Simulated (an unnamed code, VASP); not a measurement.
# Se: VASP beside the unnamed code

```
Se
1.0
     3.86659    0.00000    0.00000
    -1.93330    3.34857    0.00000
     0.00000    0.00000    4.91328
Se
3
Direct
  0.26108 0.00000 0.33333
  0.00000 0.26108 0.66667
  0.73892 0.73892 0.00000
```

Alike in both runs: task single point; functional PBEsol; dispersion D3(BJ); k mesh 12 × 12 × 8; occupations gaussian, width 0.03 eV; no spin polarisation.

```csv
,VASP,unnamed code
version,VASP 6.6.1,unnamed code
potentials or method,"VASP PAW PBE potentials, release 64 (Se)","scalar-relativistic, plane waves, PAW"
plane-wave cutoff (eV),520,420
valence electrons in the cell,18,48
```

The unnamed code gave:

- gap on the k mesh at the Fermi level (eV): 0.43
- least direct gap on the mesh (eV): 0.52
- pressure (GPa): 5.9
- traceless stress, the component that is largest in VASP (GPa): 2.80
- rms of the force components (eV/Å): 0.232

Task: Which values does VASP return?

Result: gap on the k mesh at the Fermi level (eV): 0.43; least direct gap on the mesh (eV): 0.51; pressure (GPa): 6.1; traceless stress, the component that is largest in VASP (GPa): 2.89; rms of the force components (eV/Å): 0.255.

VASP's potentials were made for PBE, not for PBEsol. Atom by atom the forces differ by 0.023 eV/Å (rms over components). VASP's potentials hold 18 valence electrons a cell and the unnamed code's 48, so a difference there can come from the potentials and not from the codes.

Run times:

|  | VASP | unnamed code |
| --- | --- | --- |
| wall time | not given | 9.4 s |
| run on | 1 core | 1 thread |
| processor | AMD EPYC 9R45 (Zen 5) | Intel Xeon 6975P-C (Granite Rapids) |
| launch command | `mpirun -np 1 vasp_std > vasp.out` | `dft run input.yaml --threads 1 --pin off --max-ram 2048MiB --backend cpu --events-out ev --progress --plain --runs-dir out` |

Each run was timed once on a host shared with other jobs, which can slow it. A run may also have computed things that aren't shown. The unnamed code was a development build. These times show the scale of the cost.
